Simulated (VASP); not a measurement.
**GaAs: single point with PBE**

Crystal: GaAs.

```
Ga As
1.0
     7.58760    0.00000    0.00000
    -3.79380    6.57105    0.00000
     0.00000    0.00000    6.43737
Ga As
8 8
Direct
  0.01469 0.01927 0.97740
  0.02005 0.99963 0.49201
  0.99222 0.48930 0.99995
  0.00073 0.51511 0.49529
  0.52535 0.99699 0.97713
  0.48986 0.99024 0.47950
  0.50450 0.48253 0.02604
  0.50960 0.50848 0.51012
  0.13251 0.32220 0.27344
  0.34883 0.17162 0.76261
  0.16158 0.84178 0.25668
  0.34075 0.66052 0.75286
  0.65369 0.30624 0.26838
  0.81937 0.14394 0.72796
  0.67515 0.82411 0.27940
  0.84726 0.68376 0.74385
```

```yaml
Program: VASP 6.6.1
Task: single point
Functional: PBE
Potentials_or_basis: VASP PAW PBE potentials, release 64 (Ga_d, As)
Cutoff: 520 eV
k_mesh: 3 × 3 × 3
Occupations: fermi-dirac, width 0.052 eV
Spin: no spin polarisation
Dipole_correction: no
Further_INCAR_settings: LREAL = Auto; ALGO = Normal; EDIFF = 1e-06; NBANDS = 86
```

- Pressure: 0.8 GPa
- Largest force: 0.856 eV/Å
- Band gap on the k mesh: zero (band 72 reaches 5.33 eV, above the bottom of band 73 at 4.44 eV)

Forces in eV/Å, atoms in the order of the input:
```
Ga  -0.091 -0.067  0.330
Ga  -0.262  0.230  0.291
Ga  -0.053  0.082 -0.278
Ga  -0.048 -0.036  0.203
Ga  -0.285 -0.228  0.455
Ga   0.073 -0.546  0.344
Ga  -0.202  0.304 -0.019
Ga  -0.016 -0.427  0.159
As   0.611  0.305 -0.294
As  -0.056  0.154 -0.243
As   0.465 -0.302 -0.651
As  -0.355 -0.130  0.286
As   0.059  0.734 -0.375
As   0.287  0.590  0.078
As  -0.186 -0.067 -0.794
As   0.058 -0.595  0.508
```

Stress tensor (GPa, compression positive):
```
-0.04 -0.13 -0.50
-0.13  0.35 -0.42
-0.50 -0.42  1.95
```

Levels at points of the mesh, in eV from the Fermi level:
```
           k point  band 68  band 69  band 70  band 71  band 72  band 73  band 74  band 75  band 76  band 77
(0.00, 0.00, 0.00)    -0.03     0.15     0.19     0.23     0.36     0.40     1.01     1.13     1.28     1.42
```

It took 7.3 min on 1 thread of Intel(R) Xeon(R) Platinum 8559C (Emerald Rapids), on a shared host, peak memory 0.51 GiB.
